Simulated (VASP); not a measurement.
Wanted: the native input for a VASP 6.6.1 run.

* Task: single point
* Functional: PBE
* Potentials or basis: VASP PAW PBE potentials, release 64 (Mo_sv, S)
* Cutoff: 520 eV
* k mesh: 10 × 10 × 1
* Occupations: fermi-dirac, width 0.05 eV
* Spin: no spin polarisation
* Dipole correction: no
* Further INCAR settings: ALGO = Normal; EDIFF = 1e-07; NBANDS = 64

The structure of MoS2 lies in POSCAR:

```
MoS2
1.0
    3.1837189491      0.0000000000      0.0000000000
   -1.5918594745      2.7571814884      0.0000000000
    0.0000000000      0.0000000000     34.4792384800
Mo S
4 8
Direct
    0.3331600000      0.6743670000      0.0932870000
    0.3349630000      0.6733850000      0.7213480000
    0.6729390000      0.3514330000      0.2796830000
    0.6825040000      0.3529300000      0.9057120000
    0.6633910000      0.3385470000      0.0490810000
    0.6547310000      0.3421420000      0.6761940000
    0.3290650000      0.6612750000      0.2354510000
    0.3335140000      0.6689410000      0.8617640000
    0.6685240000      0.3357200000      0.1397050000
    0.6802430000      0.3484700000      0.7650270000
    0.3393980000      0.6541990000      0.3243320000
    0.3383990000      0.6623010000      0.9515420000
```

This cell differs from its parent crystal: atoms moved at random.

The input as run:

INCAR

```
SYSTEM = MoS2
ALGO = Normal ; EDIFF = 1E-7
ENCUT = 520 ; GGA = PE
ISIF = 2 ; ISMEAR = -1
KPAR = 4 ; LASPH = .TRUE.
LCHARG = .FALSE. ; LREAL = .FALSE.
LWAVE = .FALSE. ; NBANDS = 64
NELM = 100 ; PREC = Accurate
SIGMA = 0.05
```

KPOINTS

```
k-points
0
G
  10 10 1
  0 0 0
```

Potentials or basis: VASP PAW PBE potentials, release 64 (Mo_sv, S).

Launch:

```console
$ cat potpaw_PBE.64/Mo_sv/POTCAR potpaw_PBE.64/S/POTCAR > POTCAR
$ mpirun -np 4 vasp_std > vasp.out
```

Results of the run:

| Item | Value |
| --- | --- |
| Largest force | 1.648 eV/Å |
| Band gap on the k mesh | 1.07 eV (least direct gap 1.71 eV) |

Caveat: the cell differs from its parent crystal (atoms moved at random); there is no dipole correction, which matters where the two faces differ.

Run time: 18 min on 4 MPI ranks on Oxide Virtual Turin-like Processor, with other jobs on the host, peak memory 0.84 GiB a rank.
